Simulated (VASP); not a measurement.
Runs of VASP 6.6.1 on MnHg. Symmetry: P4/mmm, No. 123, tetragonal system. The conventional cell has a = 3.288 Å, b = 3.288 Å, c = 3.313 Å, α = 90.00°, β = 90.00°, γ = 90.00°. Hg (site symmetry 4/mmm) has 8 Mn at 2.85 Å and 6 Hg at 3.29 to 3.31 Å within 3.8 Å. Within 3.8 Å of Mn (site symmetry 4/mmm) lie 8 Hg at 2.85 Å and 6 Mn at 3.29 to 3.31 Å. 

```tsv
fixed moment (μB)	pressure (GPa)	moment (μB)
0.76	-11.7	0.76
5.33	16.5	5.33
2.28	-7.3	2.28
-	1.9	(a)
3.81	1.9	3.81
```

Alike in all rows: task single point; level PBE; potentials or basis VASP PAW PBE potentials, release 64 (Hg, Mn_pv); spin collinear, ferromagnetic start; cell as given; k mesh 9 × 9 × 9; cutoff (eV) 520; smearing fermi-dirac 0.1 eV.

Question: Fill in the values left out.

Answer: (a) 3.82.

Caveats: the total moment is fixed, so each spin has its own Fermi level and the state may be an excited one (at least some runs); the cell stands under tension (at least some runs); the cell stands under pressure (at least some runs).

Timing: 5 timed runs behind this (PBE single point; inputs of 2 atoms) took 2.3 to 4 min of wall time each (median 2.8 min), on one MPI rank of AMD EPYC 9755. Launch command: `mpirun -np 1 vasp_std > vasp.out`. The hosts were shared, so the times are rough.
